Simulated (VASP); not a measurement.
Set up this calculation in VASP 6.6.1, as the native input.

* Task: relaxation of cell and atoms
* Functional: PBE
* Potentials or basis: VASP PAW PBE potentials, release 64 (Si, Ge_d, Pt)
* Cutoff: 500 eV
* k mesh: 6 × 6 × 4
* Occupations: gaussian, width 0.1 eV
* Spin: no spin polarisation
* Dipole correction: no
* Further INCAR settings: ALGO = Normal; EDIFF = 1e-07; IBRION = 2; EDIFFG = -0.04; NSW = 90; ISIF = 3

The structure of Si3Ge2Pt lies in POSCAR:

```
Si3Ge2Pt
1.0
    5.2920319300      0.0000000000      0.0000000000
   -2.6460159700      4.5830340900      0.0000000000
    0.0000000000      0.0000000000      4.1230502600
Si Ge Pt
3 2 1
Direct
    0.5000000000      0.0000000000      0.5000000000
    0.0000000000      0.5000000000      0.5000000000
    0.5000000000      0.5000000000      0.5000000000
    0.3333333300      0.6666666700      0.0000000000
    0.6666666700      0.3333333300      0.0000000000
    0.0000000000      0.0000000000      0.0000000000
```

The cell was generated, and may not be a known phase.

One way to write it, as run:

INCAR

```
SYSTEM = Si3Ge2Pt
  PREC = Accurate
  ENCUT = 500
  EDIFF = 1E-7
  ISMEAR = 0
  SIGMA = 0.1
  LREAL = .FALSE.
  LASPH = .TRUE.
  NELM = 120
  ALGO = Normal
  ISIF = 3
  LWAVE = .FALSE.
  LCHARG = .FALSE.
  GGA = PE
  IBRION = 2
  NSW = 90
  EDIFFG = -0.04
  GGA_COMPAT = .FALSE.
  NELMIN = 4
```

KPOINTS

```
Automatic mesh
0
G
  6 6 4
  0 0 0
```

Potentials or basis: VASP PAW PBE potentials, release 64 (Si, Ge_d, Pt).

Command:

```sh
$ cat potpaw_PBE.64/Si/POTCAR potpaw_PBE.64/Ge_d/POTCAR potpaw_PBE.64/Pt/POTCAR > POTCAR
$ mpirun -np 1 vasp_std > vasp.out
```

It gave:

```json
{
  "Relaxed volume": "18.40 Å³/atom",
  "Relaxed cell": "a = 4.739 Å, b = 4.739 Å, c = 5.674 Å, α = 90.00°, β = 90.00°, γ = 120.00°",
  "Space group after relaxing (to 0.1 Å)": "P6/mmm (No. 191)",
  "Energy gained by relaxing": "273.9 meV/atom",
  "Ionic steps": "11",
  "Pressure after relaxing": "0.1 GPa",
  "Band gap on the k mesh": "zero (bands 25 and 26 overlap by 1.84 eV)"
}
```

Caveat: the k points lie up to 0.28 Å⁻¹ apart in the final cell, too coarse for converged energies and pressures of a metal; a cell axis changed by over 15 % at a fixed basis, so the end point is rough; spin-orbit coupling is left out, which moves the levels of the heavy elements.

Wall time 6 min on 1 thread of Intel Xeon 8481C, on a shared host, peak memory 0.26 GiB.
